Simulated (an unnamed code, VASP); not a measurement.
Ta in VASP and in the unnamed code

```xyz
1
Lattice="-1.6235 1.6235 1.6235 1.6235 -1.6235 1.6235 1.6235 1.6235 -1.6235" Properties=species:S:1:pos:R:3 pbc="T T T"
Ta    0.0000    0.0000    0.0000
```

Alike in both runs: functional LDA; k mesh 8 × 8 × 8; occupations gaussian, width 0.1 eV; no spin polarisation.

The unnamed code relaxed the structure, and its values are those at the end. VASP's run is a single point on that final structure, the one shown.

|  | VASP | unnamed code |
| --- | --- | --- |
| version | VASP 6.6.1 | unnamed code |
| potentials or method | VASP PAW LDA potentials, release 64 (Ta_pv), cutoff 520 eV | scalar-relativistic, plane waves, PAW |
| valence electrons in the cell | 11 | 13 |

VASP gave:

| Item | Value |
| --- | --- |
| gap on the k mesh at the Fermi level (eV) | none |
| pressure (GPa) | 1.0 |

Question: Which values does the unnamed code return?

Answer: gap on the k mesh at the Fermi level (eV): none; pressure (GPa): 0.0.

LDA's correlation is that of Perdew and Zunger in VASP and of Perdew and Wang (1992) in the unnamed code. A gap of «none» marks a metal or a gap that the smearing closes. VASP's potentials hold 11 valence electrons a cell and the unnamed code's 13, so a difference there can come from the potentials and not from the codes.

Spin-orbit coupling is off throughout.

Time and hardware:

- unnamed code: 1.7 s of wall time on 3 threads of an Intel Xeon at 2.3 GHz, started by `dft run input.yaml --threads 3 --pin off --max-ram 6144MiB --backend cpu --events-out ev --progress --plain --runs-dir out`.

Each time is that of a single run on a shared host, so it is rough. The unnamed code's time covers its whole relaxation, of 5 steps. The unnamed code was a development build.
